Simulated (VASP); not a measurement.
HfO2:

```
CELL_PARAMETERS angstrom
5.08032 0.00000 0.00000
0.00000 5.16487 0.00000
0.00000 0.00000 4.89088
ATOMIC_POSITIONS crystal
Hf 0.22259 0.78180 0.27207
Hf 0.72259 0.71820 0.72793
Hf 0.77741 0.21820 0.27207
Hf 0.27741 0.28180 0.72793
O 0.18682 0.16365 0.10453
O 0.68682 0.33635 0.89547
O 0.81318 0.83635 0.10453
O 0.31318 0.66365 0.89547
O 0.00000 0.50000 0.48905
O 0.50000 0.00000 0.51095
O 0.00000 0.00000 0.57562
O 0.50000 0.50000 0.42438
```

| Item | Value |
| --- | --- |
| Program | VASP 6.6.1 |
| Task | relaxation of cell and atoms |
| Functional | RPBE |
| Potentials or basis | VASP PAW PBE potentials, release 64 (Hf_pv, O) |
| Cutoff | 600 eV |
| k mesh | 5 × 5 × 6 |
| Occupations | fermi-dirac, width 0.05 eV |
| Spin | no spin polarisation |

At the start: pressure 11.4 GPa; volume 10.69 Å³/atom.

Task: Where does the relaxation end?

Result: Over 57 steps the energy falls by 20.7 meV/atom and the volume is 11.36 Å³/atom (+6.2 %); space group P2_12_12 (No. 18, to 0.1 Å) before, Pbcm (No. 57, to 0.1 Å).

Step by step:
```csv
step,energy change (eV),largest force (eV/Å),pressure (GPa),volume (Å³)
1,0.0000,0.1518,11.41,128.33
3,-0.1939,0.1931,-0.06,134.04
5,-0.2015,0.1627,0.13,134.24
7,-0.2073,0.0583,-0.06,134.62
9,-0.2082,0.0176,0.23,134.61
11,-0.2084,0.0176,0.00,134.73
13,-0.2085,0.0182,-0.02,134.75
15,-0.2086,0.0596,-0.04,134.78
17,-0.2088,0.0334,-0.03,134.76
19,-0.2091,0.0396,0.01,134.74
21,-0.2099,0.0761,0.15,134.66
23,-0.2100,0.1039,0.22,134.62
25,-0.2102,0.1026,0.22,134.63
27,-0.2111,0.0975,0.24,134.65
29,-0.2108,0.1534,0.39,134.75
31,-0.2133,0.1225,0.19,134.80
33,-0.2156,0.1457,-0.28,135.23
35,-0.2232,0.0716,-0.20,135.38
37,-0.2315,0.0770,0.15,135.62
39,-0.2355,0.1275,0.65,135.67
41,-0.2411,0.0826,-0.67,136.70
43,-0.2447,0.0746,0.26,136.43
45,-0.2462,0.0403,-0.03,136.54
47,-0.2470,0.0543,-0.01,136.53
49,-0.2475,0.0448,-0.04,136.51
51,-0.2482,0.0200,0.05,136.31
53,-0.2484,0.0116,0.00,136.32
55,-0.2484,0.0139,0.01,136.32
57,-0.2485,0.0096,0.00,136.33
```

Final structure:
```
CELL_PARAMETERS angstrom
5.12378 0.00000 0.00000
0.00000 5.31011 0.00000
0.00000 0.00000 5.01075
ATOMIC_POSITIONS crystal
Hf 0.24725 0.78153 0.27374
Hf 0.74725 0.71847 0.72626
Hf 0.75275 0.21847 0.27374
Hf 0.25275 0.28153 0.72626
O 0.24430 0.13111 0.09303
O 0.74430 0.36889 0.90697
O 0.75570 0.86889 0.09303
O 0.25570 0.63111 0.90697
O 0.00000 0.50000 0.45304
O 0.50000 0.00000 0.54696
O 0.00000 0.00000 0.55264
O 0.50000 0.50000 0.44736
```

Caveat: the PAW data sets were made with another functional, which shifts forces and pressure a little.

Timing: the RPBE cell relaxation behind this (12 atoms in its input) took 70 min (wall time) on one MPI rank of Intel Xeon 6975P-C (Granite Rapids). Command: `mpirun -np 1 vasp_std > vasp.out`. The host was shared with other jobs, which can slow a run.
